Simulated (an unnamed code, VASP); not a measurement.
**One calculation of IrO2, two programs**

```xyz
6
Lattice="4.4334 0.0000 0.0000 0.0000 4.4334 0.0000 0.0000 0.0000 3.1357" Properties=species:S:1:pos:R:3 pbc="T T T"
Ir    0.0000    0.0000    0.0000
Ir    2.2167    2.2167    1.5679
O     1.3699    1.3699    0.0000
O     0.8468    3.5866    1.5679
O     3.0635    3.0635    0.0000
O     3.5866    0.8468    1.5679
```

Alike in both runs: functional LDA; k mesh 8 × 8 × 12; occupations gaussian, width 0.1 eV; no spin polarisation.

The unnamed code relaxed the structure, and its values are those at the end. VASP's run is a single point on that final structure, the one shown.

|  | VASP | unnamed code |
| --- | --- | --- |
| version | VASP 6.6.1 | unnamed code |
| potentials or method | VASP PAW LDA potentials, release 64 (Ir, O) | scalar-relativistic, plane waves, PAW |
| plane-wave cutoff (eV) | 600 | 420 |
| valence electrons in the cell | 42 | 58 |

```csv
,VASP,unnamed code,unnamed code less VASP
gap on the k mesh at the Fermi level (eV),none,none,-
pressure (GPa),3.9,0.0,-3.83
rms of the force components (eV/Å),0.007,0.000,-0.0068
```

LDA's correlation is that of Perdew and Zunger in VASP and of Perdew and Wang (1992) in the unnamed code. A gap of «none» marks a metal or a gap that the smearing closes. VASP's potentials hold 42 valence electrons a cell and the unnamed code's 58, so a difference there can come from the potentials and not from the codes.

Spin-orbit coupling is off throughout.

Time and hardware:

- unnamed code: 27 s of wall time on 2 threads of an Intel Xeon Platinum 8488C (Sapphire Rapids), started by `dft run input.yaml --threads 2 --pin off --max-ram 5120MiB --backend cpu --events-out ev --progress --plain --runs-dir out`.

Each time is that of a single run on a host shared with other jobs, which can slow it. The unnamed code's time covers its whole relaxation, of 7 steps. The unnamed code was a development build. These times show the scale of the cost.
